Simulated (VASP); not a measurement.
Here is a VASP 6.6.1 calculation.

Contents of INCAR:

```
ALGO = Normal
EDIFF = 1E-7
EDIFFG = -0.08
ENCUT = 600
GGA = PE
GGA_COMPAT = False
IBRION = 2
ISIF = 3
ISMEAR = 0
LASPH = True
LCHARG = False
LREAL = False
LWAVE = False
NELM = 120
NELMIN = 4
NSW = 36
PREC = Accurate
SIGMA = 0.15
```

Contents of KPOINTS:

```
k-points
0
Gamma
  3 3 4
```

Contents of POSCAR:

```
TlPdN
1.0
    2.9296750700     -3.0624233700      0.0000000000
    2.9296750700      3.0624233700      0.0000000000
    0.0000000000      0.0000000000      3.8549068400
Tl Pd N
1 1 1
Direct
    0.5000000000      0.5000000000      0.0000000000
    0.0000000000      0.0000000000      0.0000000000
    0.5000000000      0.5000000000      0.5000000000
```

Potentials or basis: VASP PAW PBE potentials, release 64 (Tl_d, Pd, N).

Launch:

```console
$ cat potpaw_PBE.64/Tl_d/POTCAR potpaw_PBE.64/Pd/POTCAR potpaw_PBE.64/N/POTCAR > POTCAR
$ mpirun -np 1 vasp_std > vasp.out
```

What does it give for the relaxed cell?

a = 3.950 Å, b = 3.950 Å, c = 4.103 Å, α = 90.00°, β = 90.00°, γ = 90.13°.

What does it give for the space group after relaxing (to 0.1 Å)?

P4/mmm (No. 123).

Final structure:
```yaml
crystal:
  lattice:
    - [2.78983, -2.79599, 0.00000]
    - [2.78983, 2.79599, 0.00000]
    - [0.00000, 0.00000, 4.10309]
  atoms:
    - { symbol: Tl, position: [0.50000, 0.50000, 0.00000] }
    - { symbol: Pd, position: [0.00000, 0.00000, 0.00000] }
    - { symbol: N, position: [0.50000, 0.50000, 0.50000] }
```

The PBE cell relaxation behind this (3 atoms in its input) needed 2.2 min of wall time on one MPI rank of Intel Xeon (Emerald Rapids). The host was shared, so the time is rough.
